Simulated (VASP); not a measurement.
Set up this calculation in VASP 6.6.1, as the native input.

```
Task                      : relaxation of the atoms
Functional                : PBE
Dispersion                : D3(BJ)
Potentials or basis       : VASP PAW PBE potentials, release 64 (Al, As)
Cutoff                    : 520 eV
k mesh                    : 2 × 3 × 1
Occupations               : gaussian, width 0.05 eV
Spin                      : no spin polarisation
Dipole correction         : yes
Atoms held fixed (from 0) : [0, 1, 2, 3, 8, 9, 10, 11]
Further INCAR settings    : LREAL = Auto; ALGO = Normal; EDIFF = 1e-06; IBRION = 2; EDIFFG = -0.03; NSW = 90
```

The structure of AlAs lies in POSCAR:

```
AlAs
1.0
    8.0103882437      0.0000000000      0.0000000000
    0.0000000000      5.6641998470      0.0000000000
    0.0000000000      0.0000000000     22.0077911828
Al As
8 8
Selective dynamics
Direct
    0.2500000000      0.5000000000      0.3635076293  F F F
    0.7500000000      0.5000000000      0.3635076293  F F F
    0.5000000000      0.0000000000      0.4545025431  F F F
    0.0000000000      0.0000000000      0.4545025431  F F F
    0.7500000000      0.5000000000      0.5454974569  T T T
    0.2500000000      0.5000000000      0.5454974569  T T T
    0.0000000000      0.0000000000      0.6364923707  T T T
    0.5000000000      0.0000000000      0.6364923707  T T T
    0.5000000000      0.2500000000      0.3635076293  F F F
    0.0000000000      0.2500000000      0.3635076293  F F F
    0.7500000000      0.7500000000      0.4545025431  F F F
    0.2500000000      0.7500000000      0.4545025431  F F F
    0.0000000000      0.2500000000      0.5454974569  T T T
    0.5000000000      0.2500000000      0.5454974569  T T T
    0.2500000000      0.7500000000      0.6364923707  T T T
    0.7500000000      0.7500000000      0.6364923707  T T T
```

These files were run (other wordings do the same):

INCAR

```
ALGO     = Normal         # electronic algorithm
DIPOL    = 0.5 0.5 0.500
EDIFF    = 1E-6           # SCF threshold, eV
EDIFFG   = -0.03          # ionic threshold
ENCUT    = 520            # plane-wave cutoff, eV
GGA      = PE             # functional
IBRION   = 2              # ionic algorithm
IDIPOL   = 3            
ISIF     = 2              # what is computed and relaxed
ISMEAR   = 0              # smearing method
IVDW     = 12             # dispersion correction
KPAR     = 2            
LASPH    = True           # aspherical terms in the spheres
LCHARG   = False          # write CHGCAR
LDIPOL   = True         
LREAL    = Auto         
LWAVE    = False          # write WAVECAR
NELM     = 60             # most SCF steps
NSW      = 90             # ionic steps
PREC     = Accurate       # precision mode
SIGMA    = 0.05           # smearing width, eV
```

KPOINTS

```
k-points
0
Gamma
  2 3 1
```

Potentials or basis: VASP PAW PBE potentials, release 64 (Al, As).

Run with:

```bash
$ cat potpaw_PBE.64/Al/POTCAR potpaw_PBE.64/As/POTCAR > POTCAR
$ mpirun -np 2 vasp_std > vasp.out
```

Results of the run:

```json
{
  "Energy gained by relaxing": "77.8 meV/atom",
  "Ionic steps": "25",
  "Band gap on the k mesh": "1.02 eV",
  "Dispersion energy per atom": "-0.226 eV"
}
```

Run time: 56 min on 2 MPI ranks on Intel(R) Xeon(R) Platinum 8259CL CPU @ 2.50GHz (Skylake/Cascade Lake), on a shared host, peak memory 0.97 GiB a rank.
